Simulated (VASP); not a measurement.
Input of a VASP 6.6.1 run:

Contents of INCAR:

```
SYSTEM = MgB2
PREC = Accurate
ENCUT = 600
EDIFF = 1E-7
ISMEAR = 0
SIGMA = 0.05
LREAL = .FALSE.
LASPH = .TRUE.
NELM = 120
ALGO = Normal
ISIF = 4
LWAVE = .FALSE.
LCHARG = .FALSE.
GGA = PE
IVDW = 12
IBRION = 2
NSW = 60
EDIFFG = -0.04
GGA_COMPAT = .FALSE.
NELMIN = 4
```

KPOINTS

```
Automatic mesh
0
G
  8 8 6
  0 0 0
```

File POSCAR:

```
MgB2
1.0
    3.0489879090      0.0000000000      0.0000000000
   -1.5244939545      2.6405009850      0.0000000000
    0.0000000000      0.0000000000      3.4657164648
Mg B
1 2
Direct
    0.0000000000      0.0000000000      0.0000000000
    0.3333333333      0.6666666667      0.5000000000
    0.6666666667      0.3333333333      0.5000000000
```

Potentials or basis: VASP PAW PBE potentials, release 64 (Mg, B).

Launch:

```sh
$ cat potpaw_PBE.64/Mg/POTCAR potpaw_PBE.64/B/POTCAR > POTCAR
$ mpirun -np 1 vasp_std > vasp.out
```

(1) What does it give for the band gap on the k mesh?

(2) What does it give for the dispersion energy per atom?

## Answers

(1) zero (bands 4 and 5 overlap by 2.71 eV).

(2) -0.294 eV.

The PBE+D3(BJ) cell relaxation behind this (3 atoms in its input) took 13 s (wall time) on one MPI rank of Intel Xeon 8481C. The host was shared with other jobs, which can slow a run.
